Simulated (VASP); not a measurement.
A run of VASP 6.6.1 is set up as follows.

The input INCAR:

```
SYSTEM = Ga10SiO18
ALGO = Normal
EDIFF = 1E-6
ENCUT = 520
GGA = PE
GGA_COMPAT = .FALSE.
ISIF = 2
ISMEAR = -1
LASPH = .TRUE.
LCHARG = .FALSE.
LREAL = .FALSE.
LWAVE = .FALSE.
NBANDS = 141
NELECT = 244.0
NELM = 120
PREC = Accurate
SIGMA = 0.01
```

Contents of KPOINTS:

```
Automatic mesh
0
Gamma
  1 1 1
  0.25 0.25 0.25
```

File POSCAR:

```
Ga10SiO18
1.0
    0.0000000000      9.2496621800      0.0000000000
   -1.3977182400      0.0000000000      5.7085775500
    6.2279771500     -1.5416103600      0.0067278600
Si Ga O
1 10 18
Direct
    0.4451079860      0.6837713496      0.6803683770
    0.2192501381      0.3209623511      0.3193659748
    0.3105519988      0.1999226841      0.8058000574
    0.0401403423      0.7885165131      0.2008653014
    0.5572089144      0.3256172280      0.3193907888
    0.6377780427      0.1985360979      0.8233709361
    0.3609344741      0.8006462990      0.1729625833
    0.7961148169      0.6871144584      0.6922772127
    0.8944123306      0.3180836830      0.3310341474
    0.9687855465      0.2000549688      0.8164680146
    0.6959688454      0.7930512928      0.1738483039
    0.1701591760      0.7476457778      0.0266710373
    0.1702244658      0.2468540687      0.9749457610
    0.3156786826      0.4387565444      0.6474851026
    0.0574104144      0.5313244016      0.3238896088
    0.0639642472      0.1066511115      0.3498343402
    0.3208786883      0.8927953676      0.6612944432
    0.4973940243      0.7362176653     -0.0132891378
    0.5014017857      0.2655162749      0.9964513115
    0.6039296367      0.4408277562      0.6615343402
    0.4084526611      0.5860973153      0.3662624212
    0.3918368151      0.1185253756      0.3123689205
    0.6061026267      0.8704249869      0.6930299238
    0.8423266830      0.7482036109      0.0194917143
    0.8317361841      0.2498734153      0.9986956482
    0.9166979105      0.4198119633      0.6474545009
    0.7190823973      0.5656689699      0.3409594971
    0.7141917975      0.1072479958      0.3140055201
    0.9144679640      0.9104423291      0.6432428428
```

Potentials or basis: VASP PAW PBE potentials, release 64 (Si, Ga_d, O).

Launch:

```bash
$ cat potpaw_PBE.64/Si/POTCAR potpaw_PBE.64/Ga_d/POTCAR potpaw_PBE.64/O/POTCAR > POTCAR
$ mpirun -np 1 vasp_std > vasp.out
```

Task: Estimate the largest force.

Result: 0.048 eV/Å.

Forces in eV/Å, atoms in the order of the input:
```
Si   0.011 -0.005 -0.041
Ga  -0.007  0.006  0.008
Ga  -0.019 -0.021 -0.008
Ga   0.019 -0.003  0.003
Ga  -0.009  0.001 -0.006
Ga  -0.007  0.005 -0.002
Ga  -0.007 -0.010 -0.002
Ga   0.006  0.010 -0.006
Ga  -0.001 -0.001  0.002
Ga  -0.009  0.019 -0.003
Ga   0.013  0.006  0.003
O   -0.046  0.002 -0.013
O    0.021 -0.001  0.010
O    0.012  0.009  0.020
O    0.003 -0.006  0.016
O    0.022 -0.003 -0.013
O   -0.019 -0.017  0.011
O   -0.036  0.006 -0.012
O    0.016 -0.004  0.014
O    0.001 -0.014  0.039
O    0.008  0.002  0.004
O    0.020  0.009 -0.008
O   -0.009 -0.014 -0.020
O   -0.013 -0.006 -0.005
O    0.022  0.004  0.011
O    0.019  0.002  0.005
O    0.003  0.000  0.000
O    0.016  0.002 -0.003
O   -0.032  0.021 -0.001
```

Caveat: the k points lie up to 1.10 Å⁻¹ apart, too coarse for converged energies, forces and pressures; the cell carries a net charge on a neutralising background, which shifts energy and pressure.

Cost: the PBE single point behind this (29 atoms in its input) needed 2.6 min on one MPI rank of Intel Xeon 8259CL. The host was shared with other jobs, which can slow a run.
